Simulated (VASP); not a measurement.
Write the native input for VASP 6.6.1 that does the following.

```yaml
Task: single point
Functional: r2SCAN
Potentials_or_basis: VASP PAW PBE potentials, release 64 (Al, Ga_d, N)
Cutoff: 520 eV
k_mesh: 6 × 8 × 4
Occupations: gaussian, width 0.05 eV
Spin: no spin polarisation
Dipole_correction: no
Further_INCAR_settings: ALGO = Normal; EDIFF = 1e-06; NBANDS = 41
```

The system is AlGa3N4.

```
CELL_PARAMETERS angstrom
5.13892 0.00000 0.00002
0.00000 3.16341 0.00000
-0.00369 0.00000 4.86083
ATOMIC_POSITIONS crystal
Al 0.00058 0.50000 0.66730
Ga 0.49917 0.50000 0.33506
Ga 0.49925 0.00000 0.83146
Ga 0.99986 0.00000 0.16619
N 0.11941 0.50000 0.34060
N 0.11733 0.00000 0.82593
N 0.62024 0.00000 0.16619
N 0.63175 0.50000 0.66727
```

This cell differs from its parent crystal: strain -0.1125 x Voigt [0, 0, 1, 0, 0, 0].

The input as run:

POSCAR

```
AlGa3N4
1.0
    5.1389202027      0.0000000000      0.0000152536
    0.0000000000      3.1634143065      0.0000000000
   -0.0036943801      0.0000000000      4.8608326884
Al Ga N
1 3 4
Direct
    0.0005828856      0.5000000000      0.6672982355
    0.4991712867      0.5000000000      0.3350606990
    0.4992511921      0.0000000000      0.8314570702
    0.9998609978      0.0000000000      0.1661913850
    0.1194130437      0.5000000000      0.3406010341
    0.1173310430      0.0000000000      0.8259310374
    0.6202395493      0.0000000000      0.1661937142
    0.6317500118      0.5000000000      0.6672678245
```

INCAR.step1

```
  PREC = Accurate
  ENCUT = 520
  ISMEAR = 0
  SIGMA = 0.05
  LREAL = F
  LASPH = T
  NELM = 80
  NBANDS = 41
  GGA = PE
  ALGO = Normal
  EDIFF = 1E-4
  LWAVE = T
  LCHARG = F
```

INCAR.step2

```
  PREC = Accurate
  ENCUT = 520
  EDIFF = 1E-6
  ISMEAR = 0
  SIGMA = 0.05
  LREAL = F
  LASPH = T
  NELM = 80
  ALGO = Normal
  ISIF = 2
  LWAVE = F
  LCHARG = F
  METAGGA = R2SCAN
  LMIXTAU = T
  NBANDS = 41
  ISTART = 1
```

KPOINTS

```
regular mesh
0
Gamma
  6 8 4
```

Potentials or basis: VASP PAW PBE potentials, release 64 (Al, Ga_d, N).

Command:

```bash
$ cat potpaw_PBE.64/Al/POTCAR potpaw_PBE.64/Ga_d/POTCAR potpaw_PBE.64/N/POTCAR > POTCAR
$ cp INCAR.step1 INCAR
$ mpirun -np 1 vasp_std > vasp.out
$ cp INCAR.step2 INCAR
$ mpirun -np 1 vasp_std > vasp.out
```

Results of the run:

The pressure is 35.6 GPa, the largest force is 2.973 eV/Å and the band gap on the k mesh is 3.11 eV.

Caveat: the cell differs from its parent crystal (strain -0.1125 x Voigt [0, 0, 1, 0, 0, 0]); the stress differs along the axes, from 11 to 76 GPa; the PAW data sets were made with another functional, which shifts forces and pressure a little.

Wall time 6.8 min on 1 thread of Intel(R) Xeon(R) 6975P-C (Granite Rapids), with other jobs on the host, peak memory 0.31 GiB.
